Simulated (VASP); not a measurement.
# PPt in VASP: notebook

Runs on PPt. Level: PBEsol. Tasks: single point.

Everything below comes from runs of VASP 6.6.1. Logs are shortened: lines on timing, memory, paths and dates and some standing lists are left out, and cuts for length are marked.

## Step 1: The cell of the first run

Symmetry: F-43m, No. 216, cubic system. Conventional cell: a = 5.338 Å, b = 5.338 Å, c = 5.338 Å, α = 90.00°, β = 90.00°, γ = 90.00°. Pt (site symmetry -43m) has 4 P at 2.31 Å within 3.1 Å. P (site symmetry -43m) has 4 Pt at 2.31 Å within 3.1 Å.

## Step 2: Single point, PBEsol (19.01 Å³/atom)

File INCAR:

```
SYSTEM = PPt
  PREC = Accurate
  ENCUT = 520
  EDIFF = 1E-6
  ISMEAR = 0
  SIGMA = 0.05
  LREAL = .False.
  LASPH = .True.
  NELM = 60
  ALGO = Normal
  ISIF = 2
  LWAVE = .False.
  LCHARG = .True.
  GGA = PS
  LELF = .True.
  LVHAR = .True.
  NBANDS = 14
```

File KPOINTS:

```
Automatic mesh
0
Gamma
  12 12 12
  0 0 0
```

File POSCAR:

```
PPt
1.0
    0.0000000000      2.6688534008      2.6688534008
    2.6688534008      0.0000000000      2.6688534008
    2.6688534008      2.6688534008      0.0000000000
Pt P
1 1
Direct
    0.0000000000      0.0000000000      0.0000000000
    0.2500000000      0.2500000000      0.2500000000
```

Potentials or basis: VASP PAW PBE potentials, release 64 (Pt, P).

Launch:

```sh
> cat potpaw_PBE.64/Pt/POTCAR potpaw_PBE.64/P/POTCAR > POTCAR
> mpirun -np 1 vasp_std > vasp.out
```

OUTCAR:

```text
SYSTEM = PPt
   PREC = Accurate
   ENCUT = 520
   EDIFF = 1E-6
   ISMEAR = 0
   LREAL = .False.
   LASPH = .True.
   NELM = 60
   ISIF = 2
   GGA = PS

 ion  position               nearest neighbor table
   1  0.000  0.000  0.000-   2 2.31   2 2.31   2 2.31   2 2.31
   2  0.250  0.250  0.250-   1 2.31   1 2.31   1 2.31   1 2.31

  LATTYP: Found a face centered cubic cell.
 ALAT       =     5.3377068016

  Lattice vectors:

 A1 = (   0.0000000000,   2.6688534008,   2.6688534008)
 A2 = (   2.6688534008,   0.0000000000,   2.6688534008)
 A3 = (   2.6688534008,   2.6688534008,   0.0000000000)

Analysis of symmetry for initial positions (statically):
=====================================================================
 Subroutine PRICEL returns:
 Original cell was already a primitive cell.

 Routine SETGRP: Setting up the symmetry group for a
 face centered cubic supercell.

 Subroutine GETGRP returns: Found 24 space group operations
 (whereof 24 operations were pure point group operations)
 out of a pool of 48 trial point group operations.

The static configuration has the point symmetry T_d .

Analysis of symmetry for dynamics (positions and initial velocities):
=====================================================================
 Subroutine PRICEL returns:
 Original cell was already a primitive cell.

 Routine SETGRP: Setting up the symmetry group for a
 face centered cubic supercell.

 Subroutine GETGRP returns: Found 24 space group operations
 (whereof 24 operations were pure point group operations)
 out of a pool of 48 trial point group operations.

The dynamic configuration has the point symmetry T_d .

 Subroutine INISYM returns: Found 24 space group operations
 (whereof 24 operations are pure point group operations),
 and found     1 'primitive' translations

----------------------------------------------------------------------------------------

                                     Primitive cell

  volume of cell :      38.0193

  direct lattice vectors                    reciprocal lattice vectors
     0.000000000  2.668853401  2.668853401    -0.187346371  0.187346371  0.187346371
     2.668853401  0.000000000  2.668853401     0.187346371 -0.187346371  0.187346371
     2.668853401  2.668853401  0.000000000     0.187346371  0.187346371 -0.187346371

  length of vectors
     3.774328675  3.774328675  3.774328675     0.324493434  0.324493434  0.324493434

  position of ions in fractional coordinates (direct lattice)
     0.000000000  0.000000000  0.000000000
     0.250000000  0.250000000  0.250000000

  ion indices of the primitive-cell ions
   primitive index   ion index
                 1           1
[... 87 lines left out ...]
   EFERMI =   0.00;   METHOD = LEGACY
   ISMEAR =     0;   SIGMA  =   0.05  broadening in eV -4-tet -1-fermi 0-gaus
   EFERMI_NEDOS =   21; number of points for ismear=-14 and -15
   IALGO  =     38    algorithm
   IMIX   =      4    mixing-type and parameters
     AMIX     =   0.40;   BMIX     =  1.00
     AMIX_MAG =   1.60;   BMIX_MAG =  1.00
  volume/ion in A,a.u.               =      19.01       128.28
  Fermi-wavevector in a.u.,A,eV,Ry     =   1.200707  2.269008 19.615497  1.441698
  Thomas-Fermi vector in A             =   2.336536
   LORBIT       =      0    0 simple, 1 ext, 2 COOP (PROOUT), +10 PAW based schemes
   GGA     = PS    functional components
   LHFCALC =     F    Hartree Fock is set to
   AEXX    =    0.0000 exact exchange contribution
   IVDW    =     0    specifies the selected vdW correction
   LEPSILON=     F    determine dielectric tensor
   LRPA    =     F    only Hartree local field effects (RPA)
 non-spin polarized calculation
 Gauss-broadening in eV      SIGMA  =   0.05
  energy-cutoff  :      520.00
  volume of cell :       38.02
 maximum number of plane-waves:      1036
   NGX = 13   NGY = 13   NGZ = 13

 number of electron      14.9999999 magnetization

 Free energy of the ion-electron system (eV)
  ---------------------------------------------------
  ext. energy  EPLUGINS =         0.00000000
  ---------------------------------------------------
  free energy    TOTEN  =       -13.35325831 eV

  energy without entropy =      -13.35098725  energy(sigma->0) =      -13.35212278

 E-fermi :   7.1980     XC(G=0): -10.9534

 val. band max:        7.1810681225   @ k =  -0.2500   0.5000   0.2500
 cond. band min:       7.2065052477   @ k =  -0.3333   0.4167   0.0833
 fundamental gap:      0.0254371252
 Fermi energy:         7.1979756284

 k-point     1 :       0.0000    0.0000    0.0000
  band No.  band energies     occupation
      1      -5.9137      2.00000
      2       1.0491      2.00000
      3       1.0491      2.00000
      4       1.0491      2.00000
      5       3.4016      2.00000
      6       3.4016      2.00000
      7      10.2570      0.00000
      8      11.2185      0.00000
      9      11.2185      0.00000
     10      11.2185      0.00000
     11      13.9221      0.00000
     12      13.9221      0.00000
     13      13.9221      0.00000
     14      19.4463      0.00000
[... 377 lines left out ...]
      1      -4.3531      2.00000
      2       1.1258      2.00000
      3       1.4335      2.00000
      4       1.6706      2.00000
      5       3.4368      2.00000
      6       3.5459      2.00000
      7       4.4517      2.00000
      8       7.4858      0.00000
      9       8.5031      0.00000
     10      12.3732      0.00000
     11      14.5821      0.00000
     12      15.7947      0.00000
     13      17.4885      0.00000
     14      19.3483      0.00000

 [... further k-points ...]

------------------------ aborting loop because EDIFF is reached ----------------------------------------

  FORCE on cell =-STRESS in cart. coord.  units (eV):
  Direction    XX          YY          ZZ          XY          YZ          ZX
  --------------------------------------------------------------------------------------
  -------------------------------------------------------------------------------------
  Total       -0.6917834     -0.6917834     -0.6917834      0.0000000      0.0000000      0.0000000
  in kB      -29.1525532    -29.1525532    -29.1525532      0.0000000      0.0000000      0.0000000
  external PRESSURE =     -29.1525532 kB  Pullay stress =       0.0000000 kB

 VOLUME and BASIS-vectors are now :
 -----------------------------------------------------------------------------
  energy-cutoff  :      520.00
  volume of cell :       38.02
      direct lattice vectors                 reciprocal lattice vectors
     0.000000000  2.668853401  2.668853401    -0.187346371  0.187346371  0.187346371
     2.668853401  0.000000000  2.668853401     0.187346371 -0.187346371  0.187346371
     2.668853401  2.668853401  0.000000000     0.187346371  0.187346371 -0.187346371

 POSITION                                       TOTAL-FORCE (eV/Angst)
 -----------------------------------------------------------------------------------
      0.00000      0.00000      0.00000         0.000000     -0.000000     -0.000000
      1.33443      1.33443      1.33443        -0.000000      0.000000      0.000000
 -----------------------------------------------------------------------------------
    total drift:                               -0.000000     -0.000000     -0.000000

  FREE ENERGIE OF THE ION-ELECTRON SYSTEM (eV)
  ---------------------------------------------------
  free  energy   TOTEN  =       -13.3532583084 eV

  energy  without entropy=      -13.3509872483  energy(sigma->0) =      -13.35212278
```

stdout:

```text
POSCAR found type information on POSCAR PtP
 POSCAR found :  2 types and       2 ions
 scaLAPACK will be used
 -----------------------------------------------------------------------------
|                                                                             |
|                                                                             |
|     You enforced a specific xc type in the INCAR file but a different       |
|     I HOPE YOU KNOW WHAT YOU ARE DOING!                                     |
|                                                                             |
 -----------------------------------------------------------------------------

 LDA part: xc-table for (Slater+PW92), standard interpolation
 POSCAR, INCAR and KPOINTS ok, starting setup
 FFT: planning ... GRIDC
 FFT: planning ... GRID_SOFT
 FFT: planning ... GRID
 WAVECAR not read
 entering main loop
```

It took 48 s on 1 thread of Intel Xeon 8259CL, shared host; peak memory 0.18 GiB.

What came out:

* Free energy: -13.3533 eV
* Pressure: -2.9 GPa
* Band gap on the k mesh: zero (an odd number of electrons rules out a gap without spin polarisation)

Caveat: the PAW data sets were made with another functional, which shifts forces and pressure a little; spin-orbit coupling is left out, which moves the levels of the heavy elements.

## Step 3: Single point, PBEsol (19.38 Å³/atom)

This run uses another cell than the first one, of 19.38 Å³/atom.

File INCAR:

```
SYSTEM = PPt
PREC     = Accurate       ! precision mode
ENCUT    = 520            ! plane-wave cutoff, eV
EDIFF    = 1E-7           ! SCF threshold, eV
ISMEAR   = 0              ! smearing method
SIGMA    = 0.05           ! smearing width, eV
LREAL    = .False.        ! projectors in reciprocal space
LASPH    = .True.         ! aspherical terms in the spheres
NELM     = 80             ! most SCF steps
ALGO     = Normal         ! electronic algorithm
ISIF     = 2              ! what is computed and relaxed
LWAVE    = .False.        ! write WAVECAR
LCHARG   = .False.        ! write CHGCAR
GGA      = PS             ! functional
NBANDS   = 14             ! bands
```

File KPOINTS:

```
regular mesh
0
Gamma
  12 12 12
  0 0 0
```

File POSCAR:

```
PPt
1.0
    0.0000000000      2.6861841033      2.6861841033
    2.6861841033      0.0000000000      2.6861841033
    2.6861841033      2.6861841033      0.0000000000
Pt P
1 1
Direct
    0.0000000000      0.0000000000      0.0000000000
    0.2500000000      0.2500000000      0.2500000000
```

Potentials or basis: VASP PAW PBE potentials, release 64 (Pt, P).

Launch:

```sh
> cat potpaw_PBE.64/Pt/POTCAR potpaw_PBE.64/P/POTCAR > POTCAR
> mpirun -np 1 vasp_std > vasp.out
```

Wall time 62 s (1 thread of Intel Xeon 8259CL, shared host); peak memory 0.18 GiB.

Results (log left out):

| Quantity | Value |
| --- | --- |
| Free energy | -13.3339 eV |
| Pressure | -5.5 GPa |
| Band gap on the k mesh | zero (an odd number of electrons rules out a gap without spin polarisation) |

Levels at points of the mesh, in eV from the Fermi level:
| k point | band 4 | band 5 | band 6 | band 7 | band 8 | band 9 | band 10 | band 11 |
| --- | --- | --- | --- | --- | --- | --- | --- | --- |
| (0.00, 0.00, 0.00) | -6.01 | -3.70 | -3.70 | 2.98 | 3.93 | 3.93 | 3.93 | 6.70 |
| (0.50, 0.00, 0.00) | -5.61 | -3.44 | -3.44 | -3.03 | 1.57 | 1.57 | 4.10 | 8.20 |
| (0.50, 0.50, 0.00) | -4.54 | -3.57 | -3.10 | -2.89 | -1.04 | -1.04 | 5.61 | 5.72 |

Caveat: the cell stands under tension; the PAW data sets were made with another functional, which shifts forces and pressure a little; spin-orbit coupling is left out, which moves the levels of the heavy elements.

## Step 4: Single point, PBEsol

File INCAR:

```
  PREC = Accurate
  ENCUT = 520
  EDIFF = 1E-6
  ISMEAR = 0
  SIGMA = 0.05
  LREAL = False
  LASPH = True
  NELM = 100
  ALGO = Normal
  ISIF = 2
  LWAVE = False
  LCHARG = True
  GGA = PS
  LELF = True
  LVHAR = True
  NBANDS = 14
```

File KPOINTS:

```
Automatic mesh
0
Gamma
  12 12 12
```

File POSCAR:

```
PPt
1.0
    0.0000000000      2.6512946464      2.7043205393
    2.6512946464      0.0000000000      2.7043205393
    2.6512946464      2.6512946464      0.0000000000
Pt P
1 1
Direct
    0.0000000000      0.0000000000      0.0000000000
    0.2500000000      0.2500000000      0.2500000000
```

Launch:

```sh
> cat potpaw_PBE.64/Pt/POTCAR potpaw_PBE.64/P/POTCAR > POTCAR
> mpirun -np 1 vasp_std > vasp.out
```

Wall time 2.1 min (1 thread of Intel Xeon 8259CL, shared host); peak memory 0.23 GiB.

Results (log left out):

* Free energy: -13.3530 eV
* Pressure: -3.0 GPa
* Band gap on the k mesh: zero (an odd number of electrons rules out a gap without spin polarisation)

Stress tensor (GPa, compression positive):
```
-2.90  0.00  0.00
 0.00 -2.90  0.00
 0.00  0.00 -3.09
```

Levels at points of the mesh, in eV from the Fermi level:
| k point | band 6 | band 7 | band 8 | band 9 | band 10 | band 11 |
| --- | --- | --- | --- | --- | --- | --- |
| (0.00, 0.00, 0.00) | -3.74 | 3.07 | 3.96 | 4.05 | 4.05 | 6.65 |
| (0.50, 0.00, 0.00) | -3.52 | -3.09 | 1.54 | 1.64 | 4.15 | 8.19 |
| (0.50, 0.50, 0.00) | -3.15 | -3.03 | -1.04 | -1.04 | 5.82 | 5.88 |
| (0.50, 0.00, 0.50) | -3.19 | -2.89 | -1.16 | -1.03 | 5.63 | 5.72 |

Caveat: the PAW data sets were made with another functional, which shifts forces and pressure a little; spin-orbit coupling is left out, which moves the levels of the heavy elements.

[end of part 1 of 2]

The gap in the log of VASP goes by the Fermi energy; the results here count the filled bands.